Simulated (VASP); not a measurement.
The system is PbO.

```
Pb O
1.0
     4.03437    0.00000    0.00000
     0.00000    4.03437    0.00000
     0.00000    0.00000    4.99387
Pb O
2 2
Cartesian
  0.0000 2.0172 1.1871
  2.0172 0.0000 3.8067
  0.0000 0.0000 0.0000
  2.0172 2.0172 0.0000
```

```yaml
Program: VASP 6.6.1
Task: relaxation of cell and atoms
Functional: r2SCAN
Dispersion: rVV10
Potentials_or_basis: VASP PAW PBE potentials, release 64 (Pb_d, O)
Cutoff: 600 eV
k_mesh: 6 × 6 × 6
Occupations: fermi-dirac, width 0.02 eV
Spin: no spin polarisation
```

At the start: pressure -2.0 GPa; volume 20.32 Å³/atom.

How do energy, volume and symmetry change on relaxing?

Over 6 steps the energy falls by 3.3 meV/atom and the volume is 19.84 Å³/atom (-2.3 %); space group P4/nmm (No. 129, to 0.1 Å) before and after.

The path:
```
step  energy change (eV)  largest force (eV/Å)  pressure (GPa)  volume (Å³)
   1              0.0000                0.2548           -2.01        81.28
   2             -0.0005                0.4491            1.97        78.32
   3             -0.0117                0.0914           -0.08        79.76
   4             -0.0127                0.0475           -0.05        79.58
   5             -0.0131                0.0069            0.00        79.35
   6             -0.0131                0.0012            0.00        79.37
```

Final structure:
```xyz
4
Lattice="3.9904 0.0000 0.0000 0.0000 3.9904 0.0000 0.0000 0.0000 4.9848" Properties=species:S:1:pos:R:3 pbc="T T T"
Pb    0.0000    1.9952    1.1864
Pb    1.9952    3.9904    3.7984
O     0.0000    0.0000    0.0000
O     1.9952    1.9952    0.0000
```

Caveat: the PAW data sets were made with another functional, which shifts forces and pressure a little.

Run time: the VASP run behind this (4 atoms in its input) took 19 min (wall time) on one MPI rank of Intel Xeon Platinum 8124M (Skylake/Cascade Lake). The command was `mpirun -np 1 vasp_std > vasp.out`. The host was shared with other jobs.
